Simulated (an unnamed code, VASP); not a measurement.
# One calculation of Zr5AlN6, two programs

Contents of INCAR:

```
ALGO = Normal
EDIFF = 1E-6
EDIFFG = -0.04
ENCUT = 600
GGA = PE
IBRION = 2
ISIF = 3
ISMEAR = 0
LASPH = True
LCHARG = False
LREAL = False
LWAVE = False
NELM = 60
NSW = 90
PREC = Accurate
SIGMA = 0.1
```

Contents of KPOINTS:

```
k-points
0
Gamma
  6 6 1
```

Contents of POSCAR:

```
Zr5AlN6
1.0
    3.3072727400      0.0000000000      0.0000000000
   -1.6536363700      2.8641822100      0.0000000000
    0.0000000000      0.0000000000     17.0907679700
Zr Al N
5 1 6
Direct
    0.3333333300      0.6666666700      0.0000000000
    0.3333333300      0.6666666700      0.3333333300
    0.3333333300      0.6666666700      0.6666666700
    0.6666666700      0.3333333300      0.1666666700
    0.6666666700      0.3333333300      0.8333333300
    0.6666666700      0.3333333300      0.5000000000
    0.0000000000      0.0000000000      0.9166666700
    0.0000000000      0.0000000000      0.2500000000
    0.0000000000      0.0000000000      0.5833333300
    0.0000000000      0.0000000000      0.0833333300
    0.0000000000      0.0000000000      0.4166666700
    0.0000000000      0.0000000000      0.7500000000
```

Input for the unnamed code:

```yaml
crystal:
  lattice:
    - [3.30727274, 0.0, 0.0]
    - [-1.65363637, 2.86418221, 0.0]
    - [0.0, 0.0, 17.09076797]
  atoms:
    - { symbol: Zr, position: [0.33333333, 0.66666667, 0.0] }
    - { symbol: Zr, position: [0.33333333, 0.66666667, 0.33333333] }
    - { symbol: Zr, position: [0.33333333, 0.66666667, 0.66666667] }
    - { symbol: Zr, position: [0.66666667, 0.33333333, 0.16666667] }
    - { symbol: Zr, position: [0.66666667, 0.33333333, 0.83333333] }
    - { symbol: Al, position: [0.66666667, 0.33333333, 0.5] }
    - { symbol: "N", position: [0.0, 0.0, 0.91666667] }
    - { symbol: "N", position: [0.0, 0.0, 0.25] }
    - { symbol: "N", position: [0.0, 0.0, 0.58333333] }
    - { symbol: "N", position: [0.0, 0.0, 0.08333333] }
    - { symbol: "N", position: [0.0, 0.0, 0.41666667] }
    - { symbol: "N", position: [0.0, 0.0, 0.75] }
basis:
  ecutwfc: 420
kpoints:
  mp_grid: { grid: [6, 6, 1] }
hamiltonian:
  xc: pbe
scf:
  occupations: { method: gaussian, width: 0.1 }
  lower_state_search: "off"
output:
  forces: true
  stress: true
  eigenvalues: true
relax:
  adjacent_minimum: "off"
  f_tol: 0.04
  max_steps: 70
  cell: { stress_tol: 0.4 }
```

Alike in both runs: task relaxation of cell and atoms; functional PBE; k mesh 6 × 6 × 1; occupations gaussian, width 0.1 eV; no spin polarisation.

|  | VASP | unnamed code |
| --- | --- | --- |
| version | VASP 6.6.1 | unnamed code |
| potentials or method | VASP PAW PBE potentials, release 64 (Zr_sv, Al, N) | scalar-relativistic, plane waves, PAW |
| plane-wave cutoff (eV) | 600 | 420 |
| valence electrons in the cell | 93 | 93 |

|  | VASP | unnamed code | unnamed code less VASP |
| --- | --- | --- | --- |
| gap on the k mesh at the Fermi level, each at its own relaxed structure (eV) | none | none | - |
| relaxed volume (Å³/atom) | 11.70 | 11.71 | +0.005 |
| relaxed length of the cell vector where the two differ most in proportion (Å) | 3.145 | 3.146 | +0.0013 |

A gap of «none» marks a metal or a gap that the smearing closes.

The k mesh is coarse, so the values compare programs but aren't converged.

Cost of the runs:

- unnamed code: 76 s of wall time on 1 thread of an Intel Xeon at 2.5 GHz (Skylake/Cascade Lake), started by `dft run input.yaml --threads 1 --pin off --max-ram 2560MiB --backend cpu --events-out ev --progress --plain --runs-dir out`.

Each time is that of a single run on a shared host, so it is rough. The unnamed code's time covers its whole relaxation, of 7 steps. The unnamed code was a development build. These times show the scale of the cost.
